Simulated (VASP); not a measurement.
# Cd5HgTe6 (P4/mmm) in VASP: single point with PBE

Aim: the single point of Cd5HgTe6 with PBE.

Program: VASP 6.6.1. These are calculated values, not measurements. Logs are shortened: lines on timing, memory, paths and dates and some standing lists are left out, and cuts for length are marked.

## Step 1: The cell of the first run

Symmetry: P4/mmm, No. 123, tetragonal system. Conventional cell: a = 4.320 Å, b = 4.320 Å, c = 18.526 Å, α = 90.00°, β = 90.00°, γ = 90.00°. Within 4.0 Å of Cd (site symmetry 4mm) lie 6 Te at 3.06 to 3.11 Å. Cd (site symmetry 4mm) has 6 Te at 3.00 to 3.08 Å within 3.9 Å. Cd (site symmetry 4/mmm) has 6 Te at 3.05 Å within 4.0 Å. Within 4.0 Å of Hg (site symmetry 4/mmm) lie 6 Te at 3.05 to 3.19 Å. Within 4.0 Å of Te (site symmetry 4/mmm) lie 4 Hg at 3.05 Å and 2 Cd at 3.11 Å. Within 3.9 Å of Te (site symmetry 4mm) lie 5 Cd at 3.00 to 3.06 Å and 1 Hg at 3.19 Å. Within 4.0 Å of Te (site symmetry 4mm) lie 6 Cd at 3.05 to 3.10 Å. Within 4.0 Å of Te (site symmetry 4/mmm) lie 6 Cd at 3.05 to 3.08 Å.

## Step 2: Single point, PBE

INCAR reads:

```
ALGO = Normal
EDIFF = 1E-6
ENCUT = 520
GGA = PE
ISIF = 2
ISMEAR = 0
LASPH = T
LCHARG = F
LREAL = F
LWAVE = F
NBANDS = 66
NELM = 100
PREC = Accurate
SIGMA = 0.1
```

KPOINTS reads:

```
k-points
0
Gamma
  10 10 2
```

POSCAR reads:

```
Cd5HgTe6
1.0
    4.3203067798      0.0000000000      0.0000000000
    0.0000000000      4.3203067798      0.0000000000
    0.0000000000      0.0000000000     18.5255339959
Cd Hg Te
5 1 6
Direct
    0.0000000000      0.0000000000      0.8322012460
    0.0000000000      0.0000000000      0.1677987540
    0.5000000000      0.5000000000      0.3339997895
    0.0000000000      0.0000000000      0.5000000000
    0.5000000000      0.5000000000      0.6660002105
    0.5000000000      0.5000000000      0.0000000000
    0.0000000000      0.0000000000      0.0000000000
    0.5000000000      0.5000000000      0.1722287766
    0.0000000000      0.0000000000      0.3352631183
    0.5000000000      0.5000000000      0.5000000000
    0.0000000000      0.0000000000      0.6647368817
    0.5000000000      0.5000000000      0.8277712234
```

Potentials or basis: VASP PAW PBE potentials, release 64 (Cd, Hg, Te).

Started as:

```console
$ cat potpaw_PBE.64/Cd/POTCAR potpaw_PBE.64/Hg/POTCAR potpaw_PBE.64/Te/POTCAR > POTCAR
$ mpirun -np 1 vasp_std > vasp.out
```

OUTCAR:

```text
EDIFF = 1E-6
   ENCUT = 520
   GGA = PE
   ISIF = 2
   ISMEAR = 0
   LASPH = T
   LREAL = F
   NELM = 100
   PREC = Accurate

 ion  position               nearest neighbor table
   1  0.000  0.000  0.832-  12 3.06  12 3.06  12 3.06  12 3.06  11 3.10   7 3.11
   2  0.000  0.000  0.168-   8 3.06   8 3.06   8 3.06   8 3.06   9 3.10   7 3.11
   3  0.500  0.500  0.334-   8 3.00   9 3.06   9 3.06   9 3.06   9 3.06  10 3.08
   4  0.000  0.000  0.500-   9 3.05  11 3.05  10 3.05  10 3.05  10 3.05  10 3.05
   5  0.500  0.500  0.666-  12 3.00  11 3.06  11 3.06  11 3.06  11 3.06  10 3.08
   6  0.500  0.500  0.000-   7 3.05   7 3.05   7 3.05   7 3.05  12 3.19   8 3.19
   7  0.000  0.000  0.000-   6 3.05   6 3.05   6 3.05   6 3.05   1 3.11   2 3.11
   8  0.500  0.500  0.172-   3 3.00   2 3.06   2 3.06   2 3.06   2 3.06   6 3.19
   9  0.000  0.000  0.335-   4 3.05   3 3.06   3 3.06   3 3.06   3 3.06   2 3.10
  10  0.500  0.500  0.500-   4 3.05   4 3.05   4 3.05   4 3.05   5 3.08   3 3.08
  11  0.000  0.000  0.665-   4 3.05   5 3.06   5 3.06   5 3.06   5 3.06   1 3.10
  12  0.500  0.500  0.828-   5 3.00   1 3.06   1 3.06   1 3.06   1 3.06   6 3.19

  LATTYP: Found a simple tetragonal cell.
 ALAT       =     4.3203067798
 C/A-ratio  =     4.2880135463

  Lattice vectors:

 A1 = (   4.3203067798,   0.0000000000,   0.0000000000)
 A2 = (   0.0000000000,   4.3203067798,   0.0000000000)
 A3 = (   0.0000000000,   0.0000000000,  18.5255339959)

Analysis of symmetry for initial positions (statically):
=====================================================================
 Subroutine PRICEL returns:
 Original cell was already a primitive cell.

 Routine SETGRP: Setting up the symmetry group for a
 simple tetragonal supercell.

 Subroutine GETGRP returns: Found 16 space group operations
 (whereof 16 operations were pure point group operations)
 out of a pool of 16 trial point group operations.

The static configuration has the point symmetry D_4h.

Analysis of symmetry for dynamics (positions and initial velocities):
=====================================================================
 Subroutine PRICEL returns:
 Original cell was already a primitive cell.

 Routine SETGRP: Setting up the symmetry group for a
 simple tetragonal supercell.

 Subroutine GETGRP returns: Found 16 space group operations
 (whereof 16 operations were pure point group operations)
 out of a pool of 16 trial point group operations.

The dynamic configuration has the point symmetry D_4h.

 Subroutine INISYM returns: Found 16 space group operations
 (whereof 16 operations are pure point group operations),
 and found     1 'primitive' translations

----------------------------------------------------------------------------------------

                                     Primitive cell

  volume of cell :     345.7800

  direct lattice vectors                    reciprocal lattice vectors
     4.320306780  0.000000000  0.000000000     0.231465044  0.000000000  0.000000000
     0.000000000  4.320306780  0.000000000     0.000000000  0.231465044  0.000000000
     0.000000000  0.000000000 18.525533996     0.000000000  0.000000000  0.053979551

  length of vectors
     4.320306780  4.320306780 18.525533996     0.231465044  0.231465044  0.053979551

  position of ions in fractional coordinates (direct lattice)
     0.000000000  0.000000000  0.832201246
     0.000000000  0.000000000  0.167798754
     0.500000000  0.500000000  0.333999789
     0.000000000  0.000000000  0.500000000
     0.500000000  0.500000000  0.666000211
     0.500000000  0.500000000  0.000000000
     0.000000000  0.000000000  0.000000000
     0.500000000  0.500000000  0.172228777
     0.000000000  0.000000000  0.335263118
     0.500000000  0.500000000  0.500000000
     0.000000000  0.000000000  0.664736882
     0.500000000  0.500000000  0.827771223

  ion indices of the primitive-cell ions
   primitive index   ion index
                 1           1
                 2           2
                 3           3
                 4           4
                 5           5
                 6           6
                 7           7
                 8           8
                 9           9
                10          10
                11          11
                12          12

----------------------------------------------------------------------------------------

 KPOINTS: k-points

Automatic generation of k-mesh.
 Grid dimensions read from file:
 generate k-points for:   10   10    2

 Generating k-lattice:

  Cartesian coordinates                     Fractional coordinates (reciprocal lattice)
     0.023146504  0.000000000  0.000000000     0.100000000  0.000000000  0.000000000
     0.000000000  0.023146504  0.000000000     0.000000000  0.100000000  0.000000000
     0.000000000  0.000000000  0.026989775     0.000000000  0.000000000  0.500000000

  Length of vectors
     0.023146504  0.023146504  0.026989775

  Shift w.r.t. Gamma in fractional coordinates (k-lattice)
     0.000000000  0.000000000  0.000000000

 Subroutine IBZKPT returns following result:
 ===========================================

 Found     42 irreducible k-points:

 Following reciprocal coordinates:
            Coordinates               Weight
  0.000000  0.000000  0.000000      1.000000
  0.100000  0.000000  0.000000      4.000000
  0.200000  0.000000  0.000000      4.000000
  0.300000  0.000000  0.000000      4.000000
  0.400000  0.000000  0.000000      4.000000
  0.500000  0.000000  0.000000      2.000000
[... 16 lines left out ...]
  0.100000  0.000000  0.500000      4.000000
  0.200000  0.000000  0.500000      4.000000
 [... further k-points ...]
   k-points           NKPTS =     42   k-points in BZ     NKDIM =     42   number of bands    NBANDS=     66
   number of dos      NEDOS =    301   number of ions     NIONS =     12
   total plane-waves  NPLWV = 143360
   dimension x,y,z NGX =    32 NGY =   32 NGZ =  140
   dimension x,y,z NGXF=    64 NGYF=   64 NGZF=  280
   ions per type =               5   1   6
   NGX,Y,Z   is equivalent  to a cutoff of  12.31, 12.31, 12.56 a.u.
   NGXF,Y,Z  is equivalent  to a cutoff of  24.63, 24.63, 25.13 a.u.
 SYSTEM =  unknown system
   PREC   = accura    normal or accurate (medium, high low for compatibility)
   ISTART =      0    job   : 0-new  1-cont  2-samecut
   ICHARG =      2    charge: 1-file 2-atom 10-const
   ISPIN  =      1    spin polarized calculation?
   LNONCOLLINEAR =      F non collinear calculations
   LSORBIT =      F    spin-orbit coupling
   LASPH  =      T    aspherical Exc in radial PAW
   ENCUT  =  520.0 eV  38.22 Ry    6.18 a.u.   8.03  8.03 34.45*2*pi/ulx,y,z
   NELM   =    100;   NELMIN=  2; NELMDL= -5     # of ELM steps
   EDIFF  = 0.1E-05   stopping-criterion for ELM
   LREAL  =      F    real-space projection
   EDIFFG = 0.1E-04   stopping-criterion for IOM
   NSW    =      0    number of steps for IOM
   IBRION =     -1    ionic relax: 0-MD 1-quasi-New 2-CG
   NFREE  =      0    steps in history (QN), initial steepest desc. (CG)
   ISIF   =      2    stress and relaxation
   ISYM   =      2    0-nonsym 1-usesym 2-fastsym
   POTIM  = 0.5000    time-step for ionic-motion
   TEBEG  =    0.0;   TEEND  =   0.0 temperature during run
   PSTRESS=    0.0 pullay stress
   NELECT =     108.0000    total number of electrons
   NUPDOWN=      -1.0000    fix difference up-down
   EMIN   =  10.00;   EMAX   =-10.00  energy-range for DOS
   EFERMI =   0.00;   METHOD = LEGACY
   ISMEAR =     0;   SIGMA  =   0.10  broadening in eV -4-tet -1-fermi 0-gaus
   EFERMI_NEDOS =   21; number of points for ismear=-14 and -15
   IALGO  =     38    algorithm
   IMIX   =      4    mixing-type and parameters
     AMIX     =   0.40;   BMIX     =  1.00
     AMIX_MAG =   1.60;   BMIX_MAG =  1.00
  volume/ion in A,a.u.               =      28.82       194.45
  Fermi-wavevector in a.u.,A,eV,Ry     =   1.110749  2.099012 16.786383  1.233764
  Thomas-Fermi vector in A             =   2.247305
   LORBIT       =      0    0 simple, 1 ext, 2 COOP (PROOUT), +10 PAW based schemes
   GGA     = PE    functional components
   LHFCALC =     F    Hartree Fock is set to
   AEXX    =    0.0000 exact exchange contribution
   IVDW    =     0    specifies the selected vdW correction
   LEPSILON=     F    determine dielectric tensor
   LRPA    =     F    only Hartree local field effects (RPA)
 non-spin polarized calculation
 Gauss-broadening in eV      SIGMA  =   0.10
  energy-cutoff  :      520.00
  volume of cell :      345.78
 maximum number of plane-waves:      9448
   NGX = 17   NGY = 17   NGZ = 69

 number of electron     107.9999974 magnetization

 Free energy of the ion-electron system (eV)
  ---------------------------------------------------
  ext. energy  EPLUGINS =         0.00000000
  ---------------------------------------------------
  free energy    TOTEN  =       -25.60174055 eV

  energy without entropy =      -25.56584486  energy(sigma->0) =      -25.58379271

 E-fermi :   3.8335     XC(G=0):  -9.6785

 val. band max:        3.8187153563   @ k =   0.1000   0.1000   0.5000
 cond. band min:       3.8387548204   @ k =   0.3000   0.0000   0.5000
 fundamental gap:      0.0200394641
 Fermi energy:         3.8335174387

 k-point     1 :       0.0000    0.0000    0.0000
  band No.  band energies     occupation
      1      -7.7241      2.00000
      2      -7.4895      2.00000
      3      -7.4307      2.00000
      4      -7.0629      2.00000
      5      -6.9732      2.00000
      6      -6.8728      2.00000
[... 58 lines left out ...]
     65       8.7625      0.00000
     66       9.6380      0.00000

 k-point     2 :       0.1000    0.0000    0.0000
  band No.  band energies     occupation
      1      -7.6704      2.00000
      2      -7.4388      2.00000
      3      -7.3810      2.00000
      4      -7.0245      2.00000
      5      -6.9378      2.00000
      6      -6.8465      2.00000
[... 58 lines left out ...]
     65       8.9372      0.00000
     66       9.6671      0.00000

 k-point     3 :       0.2000    0.0000    0.0000
  band No.  band energies     occupation
      1      -7.5170      2.00000
      2      -7.2953      2.00000
      3      -7.2400      2.00000
      4      -6.9209      2.00000
      5      -6.8425      2.00000
      6      -6.7792      2.00000
[... 1438 lines left out ...]
     65       9.3251      0.00000
     66       9.4491      0.00000

 k-point    24 :       0.2000    0.0000    0.5000
  band No.  band energies     occupation
      1      -7.4763      2.00000
      2      -7.4176      2.00000
      3      -7.0858      2.00000
      4      -7.0179      2.00000
      5      -6.8161      2.00000
      6      -6.7814      2.00000
[... 58 lines left out ...]
     65       9.3389      0.00000
     66       9.4265      0.00000

 [... further k-points ...]

------------------------ aborting loop because EDIFF is reached ----------------------------------------

  FORCE on cell =-STRESS in cart. coord.  units (eV):
  Direction    XX          YY          ZZ          XY          YZ          ZX
  --------------------------------------------------------------------------------------
  -------------------------------------------------------------------------------------
  Total        0.3272926      0.3272926      0.2626742      0.0000000     -0.0000000      0.0000000
  in kB        1.5165153      1.5165153      1.2171053      0.0000000     -0.0000000      0.0000000
  external PRESSURE =       1.4167120 kB  Pullay stress =       0.0000000 kB

 VOLUME and BASIS-vectors are now :
 -----------------------------------------------------------------------------
  energy-cutoff  :      520.00
  volume of cell :      345.78
      direct lattice vectors                 reciprocal lattice vectors
     4.320306780  0.000000000  0.000000000     0.231465044  0.000000000  0.000000000
     0.000000000  4.320306780  0.000000000     0.000000000  0.231465044  0.000000000
     0.000000000  0.000000000 18.525533996     0.000000000  0.000000000  0.053979551

 POSITION                                       TOTAL-FORCE (eV/Angst)
 -----------------------------------------------------------------------------------
      0.00000      0.00000     15.41697        -0.000000     -0.000000      0.007739
      0.00000      0.00000      3.10856        -0.000000     -0.000000     -0.007739
      2.16015      2.16015      6.18752        -0.000000      0.000000     -0.000246
      0.00000      0.00000      9.26277        -0.000000     -0.000000      0.000000
      2.16015      2.16015     12.33801         0.000000      0.000000      0.000246
      2.16015      2.16015      0.00000        -0.000000     -0.000000      0.000000
      0.00000      0.00000      0.00000        -0.000000     -0.000000      0.000000
      2.16015      2.16015      3.19063        -0.000000     -0.000000      0.001651
      0.00000      0.00000      6.21093        -0.000000     -0.000000      0.006399
      2.16015      2.16015      9.26277        -0.000000     -0.000000      0.000000
      0.00000      0.00000     12.31461        -0.000000     -0.000000     -0.006399
      2.16015      2.16015     15.33490        -0.000000     -0.000000     -0.001651
 -----------------------------------------------------------------------------------
    total drift:                                0.000000     -0.000000      0.000000

  FREE ENERGIE OF THE ION-ELECTRON SYSTEM (eV)
  ---------------------------------------------------
  free  energy   TOTEN  =       -25.6017405504 eV

  energy  without entropy=      -25.5658448611  energy(sigma->0) =      -25.58379271
```

Wall time 26 min (1 thread of AMD EPYC (Zen 3), shared host); peak memory 0.88 GiB.

Results:

| Item | Value |
| --- | --- |
| Free energy | -25.6017 eV |
| Pressure | 0.1 GPa |
| Largest force | 0.008 eV/Å |
| Band gap on the k mesh | zero (bands 54 and 55 overlap by 2.01 eV) |

Forces in eV/Å, atoms in the order of the input:
```
Cd   0.000  0.000  0.008
Cd   0.000  0.000 -0.008
Cd   0.000  0.000  0.000
Cd   0.000  0.000  0.000
Cd   0.000  0.000  0.000
Hg   0.000  0.000  0.000
Te   0.000  0.000  0.000
Te   0.000  0.000  0.002
Te   0.000  0.000  0.006
Te   0.000  0.000  0.000
Te   0.000  0.000 -0.006
Te   0.000  0.000 -0.002
```

Levels at points of the mesh, in eV from the Fermi level:
```csv
k point,band 51,band 52,band 53,band 54,band 55,band 56,band 57,band 58
"(0.00, 0.00, 0.00)",-0.82,-0.82,-0.45,-0.45,-0.43,-0.28,0.15,0.24
"(0.50, 0.00, 0.00)",-0.03,-0.02,-0.02,0.30,2.52,2.73,3.08,3.11
"(0.50, 0.50, 0.00)",-2.06,-2.06,-1.98,-1.95,-1.71,-1.26,0.84,1.09
"(0.00, 0.00, 0.50)",-1.20,-0.83,-0.63,-0.63,-0.51,-0.51,1.02,1.29
"(0.50, 0.00, 0.50)",-0.02,0.01,0.08,0.30,2.56,2.69,2.76,2.87
"(0.50, 0.50, 0.50)",-2.29,-2.29,-2.17,-2.17,-0.85,-0.30,-0.28,-0.13
```

Caveat: spin-orbit coupling is left out, which moves the levels of the heavy elements.

The gap in the log of VASP goes by the Fermi energy; the results here count the filled bands.